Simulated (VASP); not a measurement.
A run of VASP 6.6.1 is set up as follows.

Contents of INCAR:

```
ALGO = Normal
DIPOL = 0.5 0.5 0.403
EDIFF = 1E-6
ENCUT = 400
GGA = PE
GGA_COMPAT = False
IDIPOL = 3
ISIF = 2
ISMEAR = 0
IVDW = 13
LASPH = True
LCHARG = False
LDIPOL = True
LREAL = False
LWAVE = False
NBANDS = 18
NELM = 120
NELMDL = -8
PREC = Accurate
SIGMA = 0.04
```

KPOINTS

```
k-points
0
Gamma
  12 12 1
```

Contents of POSCAR:

```
HfS2
1.0
    3.5953302845      0.0000000000      0.0000000000
   -1.7976651423      3.1136473614      0.0000000000
    0.0000000000      0.0000000000     22.4800000000
S Hf
2 1
Direct
    0.3333333333      0.6666666667      0.3374443132
    0.6666666667      0.3333333333      0.4679779767
    0.0000000000      0.0000000000      0.4025442473
```

Potentials or basis: VASP PAW PBE potentials, release 64 (S, Hf_pv).

Run with:

```sh
$ cat potpaw_PBE.64/S/POTCAR potpaw_PBE.64/Hf_pv/POTCAR > POTCAR
$ mpirun -np 1 vasp_std > vasp.out
```

Q: Predict the dispersion energy per atom.

A: -0.198 eV.

Q: Predict the largest force.

A: 0.137 eV/Å.

Q: What does it give for the band gap on the k mesh?

A: 1.14 eV (least direct gap 2.07 eV).

Forces on the atoms (eV/Å):
```
S    0.000  0.000  0.069
S    0.000  0.000 -0.137
Hf   0.000  0.000  0.068
```

Caveat: spin-orbit coupling is left out, which moves the levels of the heavy elements.

The PBE+D4 single point behind this (3 atoms in its input) needed 61 s of wall time on one MPI rank of Intel Xeon 8481C. The host was shared with other jobs.
